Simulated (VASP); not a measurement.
Write the native input for VASP 6.6.1 that does the following.

| Property | Result |
| --- | --- |
| Task | single point |
| Functional | PBE |
| Potentials or basis | VASP PAW PBE potentials, release 64 (Sb, Se) |
| Cutoff | 500 eV |
| k mesh | 4 × 4 × 2 |
| Occupations | gaussian, width 0.1 eV |
| Spin | no spin polarisation |
| Dipole correction | no |
| Further INCAR settings | ALGO = Normal; EDIFF = 1e-06; NBANDS = 26 |

The structure of SbSe5 lies in POSCAR:

```
SbSe5
1.0
    3.9422997586     -2.7164598861      0.0000000000
    3.9422997586      2.7164598861      0.0000000000
   -3.6812238111      0.0000000000      8.2457466651
Sb Se
1 5
Direct
    0.0000000000      0.0000000000      0.5000000000
    0.6027521236      0.1057378693      0.7225081967
    0.8942621307      0.3972478764      0.2774918033
    0.3972478764      0.8942621307      0.2774918033
    0.1057378693      0.6027521236      0.7225081967
    0.0000000000      0.0000000000      0.0000000000
```

The cell was generated, and may not be a known phase.

The input as run:

INCAR

```
SYSTEM = SbSe5
ALGO = Normal
EDIFF = 1E-6
ENCUT = 500
GGA = PE
GGA_COMPAT = .FALSE.
ISIF = 2
ISMEAR = 0
LASPH = .TRUE.
LCHARG = .FALSE.
LREAL = .FALSE.
LWAVE = .FALSE.
NBANDS = 26
NELM = 120
PREC = Accurate
SIGMA = 0.1
```

KPOINTS

```
k-points
0
G
  4 4 2
  0 0 0
```

Potentials or basis: VASP PAW PBE potentials, release 64 (Sb, Se).

Command:

```sh
$ cat potpaw_PBE.64/Sb/POTCAR potpaw_PBE.64/Se/POTCAR > POTCAR
$ mpirun -np 1 vasp_std > vasp.out
```

Results of the run:

```json
{
  "Pressure": "-0.2 GPa",
  "Largest force": "0.064 eV/Å",
  "Band gap on the k mesh": "zero (an odd number of electrons rules out a gap without spin polarisation)"
}
```

Caveat: the k points lie up to 0.38 Å⁻¹ apart, too coarse for converged energies and pressures of a metal; spin-orbit coupling is left out, which moves the levels of the heavy elements; an odd number of electrons without spin polarisation forces a metal; a magnetic or distorted state may lie lower.

Run time: 110 s on 1 thread of Intel Xeon 8481C, on a shared host, peak memory 0.29 GiB.
